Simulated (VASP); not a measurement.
# TiTe2 (P-3m1) in VASP: notebook, part 2 of 2

VASP 6.6.1.

## 3. Single point, r2SCAN

POSCAR

```
TiTe2
1.0
    3.7903815437      0.0000000000      0.0000000000
   -1.8951907719      3.2825667069      0.0000000000
    0.0000000000      0.0000000000      6.5558879831
Ti Te
1 2
Direct
    0.0000000000      0.0000000000      0.0000000000
    0.6666666667      0.3333333333      0.2577957668
    0.3333333333      0.6666666667      0.7422042332
```

INCAR.step1

```
PREC = Accurate
ENCUT = 550
ISMEAR = -1
SIGMA = 0.02
LREAL = False
LASPH = True
NELM = 120
NBANDS = 19
GGA = PE
ALGO = Normal
EDIFF = 1E-5
LWAVE = True
LCHARG = False
GGA_COMPAT = False
```

INCAR.step2

```
PREC = Accurate
ENCUT = 550
EDIFF = 1E-6
ISMEAR = -1
SIGMA = 0.02
LREAL = False
LASPH = True
NELM = 120
ALGO = Normal
ISIF = 2
LWAVE = False
LCHARG = True
METAGGA = R2SCAN
LMIXTAU = True
LELF = True
LVHAR = True
NBANDS = 19
ISTART = 1
GGA_COMPAT = False
```

KPOINTS

```
regular mesh
0
Gamma
  6 6 4
```

Potentials or basis: VASP PAW PBE potentials, release 64 (Ti_sv, Te).

Command:

```sh
> cat potpaw_PBE.64/Ti_sv/POTCAR potpaw_PBE.64/Te/POTCAR > POTCAR
> cp INCAR.step1 INCAR
> mpirun -np 1 vasp_std > vasp.out
> cp INCAR.step2 INCAR
> mpirun -np 1 vasp_std > vasp.out
```

OUTCAR:

```text
PREC = Accurate
   ENCUT = 550
   EDIFF = 1E-6
   ISMEAR = -1
   LREAL = False
   LASPH = True
   NELM = 120
   ISIF = 2
   METAGGA = R2SCAN
   ISTART = 1

 ion  position               nearest neighbor table
   1  0.000  0.000  0.000-   2 2.77   3 2.77   2 2.77   3 2.77   2 2.77   3 2.77
   2  0.667  0.333  0.258-   1 2.77   1 2.77   1 2.77
   3  0.333  0.667  0.742-   1 2.77   1 2.77   1 2.77

  LATTYP: Found a hexagonal cell.
 ALAT       =     3.7903815437
 C/A-ratio  =     1.7296116255

  Lattice vectors:

 A1 = (   3.7903815437,   0.0000000000,   0.0000000000)
 A2 = (  -1.8951907719,   3.2825667069,   0.0000000000)
 A3 = (   0.0000000000,   0.0000000000,   6.5558879831)

Analysis of symmetry for initial positions (statically):
=====================================================================
 Subroutine PRICEL returns:
 Original cell was already a primitive cell.

 Routine SETGRP: Setting up the symmetry group for a
 hexagonal supercell.

 Subroutine GETGRP returns: Found 12 space group operations
 (whereof 12 operations were pure point group operations)
 out of a pool of 24 trial point group operations.

The static configuration has the point symmetry D_3d.

Analysis of symmetry for dynamics (positions and initial velocities):
=====================================================================
 Subroutine PRICEL returns:
 Original cell was already a primitive cell.

 Routine SETGRP: Setting up the symmetry group for a
 hexagonal supercell.

 Subroutine GETGRP returns: Found 12 space group operations
 (whereof 12 operations were pure point group operations)
 out of a pool of 24 trial point group operations.

The dynamic configuration has the point symmetry D_3d.

 Subroutine INISYM returns: Found 12 space group operations
[... 110 lines left out ...]
   NUPDOWN=      -1.0000    fix difference up-down
   EMIN   =  10.00;   EMAX   =-10.00  energy-range for DOS
   EFERMI =   0.00;   METHOD = LEGACY
   ISMEAR =    -1;   SIGMA  =   0.02  broadening in eV -4-tet -1-fermi 0-gaus
   EFERMI_NEDOS =   21; number of points for ismear=-14 and -15
   IALGO  =     38    algorithm
   IMIX   =      4    mixing-type and parameters
     AMIX     =   0.40;   BMIX     =  1.00
     AMIX_MAG =   1.60;   BMIX_MAG =  1.00
  volume/ion in A,a.u.               =      27.19       183.49
  Fermi-wavevector in a.u.,A,eV,Ry     =   1.088853  2.057634 16.131078  1.185601
  Thomas-Fermi vector in A             =   2.225044
   LORBIT       =      0    0 simple, 1 ext, 2 COOP (PROOUT), +10 PAW based schemes
   METAGGA = R2SCAN    functional components
   LHFCALC =     F    Hartree Fock is set to
   AEXX    =    0.0000 exact exchange contribution
   IVDW    =     0    specifies the selected vdW correction
   LEPSILON=     F    determine dielectric tensor
   LRPA    =     F    only Hartree local field effects (RPA)
 non-spin polarized calculation
  energy-cutoff  :      550.00
  volume of cell :       81.57
 maximum number of plane-waves:      2431
 NGX is ok and might be reduce to    30

 number of electron      23.9999997 magnetization

 Free energy of the ion-electron system (eV)
  ---------------------------------------------------
  ext. energy  EPLUGINS =         0.00000000
  ---------------------------------------------------
  free energy    TOTEN  =       -66.26951877 eV

  energy without entropy =      -66.26626313  energy(sigma->0) =      -66.26789095

 E-fermi :   6.6207     XC(G=0): -10.2473

 val. band max:        6.6163220820   @ k =   0.5000   0.0000   0.2500
 cond. band min:       6.6926521241   @ k =   0.5000   0.0000   0.0000
 fundamental gap:      0.0763300421
 Fermi energy:         6.6206719994

 k-point     1 :       0.0000    0.0000    0.0000
  band No.  band energies     occupation
      1     -53.4380      2.00000
      2     -28.6455      2.00000
      3     -28.6455      2.00000
      4     -28.6139      2.00000
      5      -6.3204      2.00000
      6      -4.7934      2.00000
[... 505 lines left out ...]
      6      -4.2120      2.00000
[... 11 lines left out ...]
     18      12.6741      0.00000
     19      12.6741      0.00000

------------------------ aborting loop because EDIFF is reached ----------------------------------------

  FORCE on cell =-STRESS in cart. coord.  units (eV):
  Direction    XX          YY          ZZ          XY          YZ          ZX
  --------------------------------------------------------------------------------------
  -------------------------------------------------------------------------------------
  Total        0.5248826      0.5248826      0.5605220     -0.0000000      0.0000000      0.0000000
  in kB       10.3096691     10.3096691     11.0096943     -0.0000000      0.0000000      0.0000000
  external PRESSURE =      10.5430108 kB  Pullay stress =       0.0000000 kB

 VOLUME and BASIS-vectors are now :
 -----------------------------------------------------------------------------
  energy-cutoff  :      550.00
  volume of cell :       81.57
      direct lattice vectors                 reciprocal lattice vectors
     3.790381544  0.000000000  0.000000000     0.263825683  0.152319829  0.000000000
    -1.895190772  3.282566707  0.000000000     0.000000000  0.304639658  0.000000000
     0.000000000  0.000000000  6.555887983     0.000000000  0.000000000  0.152534638

 POSITION                                       TOTAL-FORCE (eV/Angst)
 -----------------------------------------------------------------------------------
      0.00000      0.00000      0.00000         0.000000      0.000000      0.000000
      1.89519      1.09419      1.69008        -0.000000      0.000000     -0.026047
     -0.00000      2.18838      4.86581         0.000000     -0.000000      0.026047
 -----------------------------------------------------------------------------------
    total drift:                               -0.000000      0.000000      0.000000

  FREE ENERGIE OF THE ION-ELECTRON SYSTEM (eV)
  ---------------------------------------------------
  free  energy   TOTEN  =       -66.2695187724 eV

  energy  without entropy=      -66.2662631307  energy(sigma->0) =      -66.26789095
```

OSZICAR.step1:

```text
N       E                     dE             d eps       ncg     rms          rms(c)
DAV:   1     0.185932069400E+03    0.18593E+03   -0.11151E+04   912   0.122E+03
DAV:   2    -0.143944186012E+01   -0.18737E+03   -0.18274E+03   951   0.308E+02
DAV:   3    -0.178241329282E+02   -0.16385E+02   -0.15990E+02  1413   0.857E+01
DAV:   4    -0.184500553080E+02   -0.62592E+00   -0.61717E+00  1185   0.155E+01
DAV:   5    -0.184739965691E+02   -0.23941E-01   -0.23928E-01  1312   0.291E+00    0.120E+01
DAV:   6    -0.186556266427E+02   -0.18163E+00   -0.38704E+01   998   0.379E+01    0.151E+01
DAV:   7    -0.164872513627E+02    0.21684E+01   -0.35394E+01  1131   0.329E+01    0.561E+00
DAV:   8    -0.162101179190E+02    0.27713E+00   -0.13973E+00  1096   0.828E+00    0.170E+00
DAV:   9    -0.162317662022E+02   -0.21648E-01   -0.30075E-01  1163   0.348E+00    0.162E+00
DAV:  10    -0.162090984516E+02    0.22668E-01   -0.25112E-01  1064   0.352E+00    0.733E-01
DAV:  11    -0.162078713705E+02    0.12271E-02   -0.19462E-02  1051   0.110E+00    0.350E-01
DAV:  12    -0.162077346989E+02    0.13667E-03   -0.18287E-03  1073   0.327E-01    0.234E-01
DAV:  13    -0.162077015636E+02    0.33135E-04   -0.13956E-04  1062   0.940E-02    0.267E-02
DAV:  14    -0.162077023620E+02   -0.79841E-06   -0.51497E-06   621   0.185E-02
   1 F= -.16207702E+02 E0= -.16206766E+02  d E =-.187188E-02
```

Run time: 3 min. Hardware: 1 thread of Intel Xeon 8481C, shared host; peak memory 0.23 GiB.

What came out:

```yaml
Free_energy: -66.2695 eV
Pressure: 1.1 GPa
Largest_force: 0.026 eV/Å
Band_gap_on_the_k_mesh: zero (bands 12 and 13 overlap by 0.58 eV)
```

Forces in eV/Å, atoms in the order of the input:
```
Ti   0.000  0.000  0.000
Te   0.000  0.000 -0.026
Te   0.000  0.000  0.026
```

Levels at points of the mesh, in eV from the Fermi level:
```csv
k point,band 8,band 9,band 10,band 11,band 12,band 13,band 14,band 15,band 16,band 17
"(0.00, 0.00, 0.00)",-2.00,-2.00,0.34,0.38,0.38,0.47,0.90,0.90,3.14,3.14
"(0.50, 0.00, 0.00)",-3.97,-2.87,-2.59,-2.08,-1.34,0.07,1.18,1.56,2.49,3.33
"(0.00, 0.00, 0.50)",-2.71,-1.94,-1.94,0.38,0.38,0.63,0.63,1.13,3.51,3.51
"(0.50, 0.00, 0.50)",-4.75,-2.64,-2.31,-1.23,-0.90,-0.19,1.17,1.53,2.67,3.50
```

Caveat: the PAW data sets were made with another functional, which shifts forces and pressure a little; spin-orbit coupling is left out, which moves the levels of the heavy elements.

The gap in the log of VASP goes by the Fermi energy; the results here count the filled bands.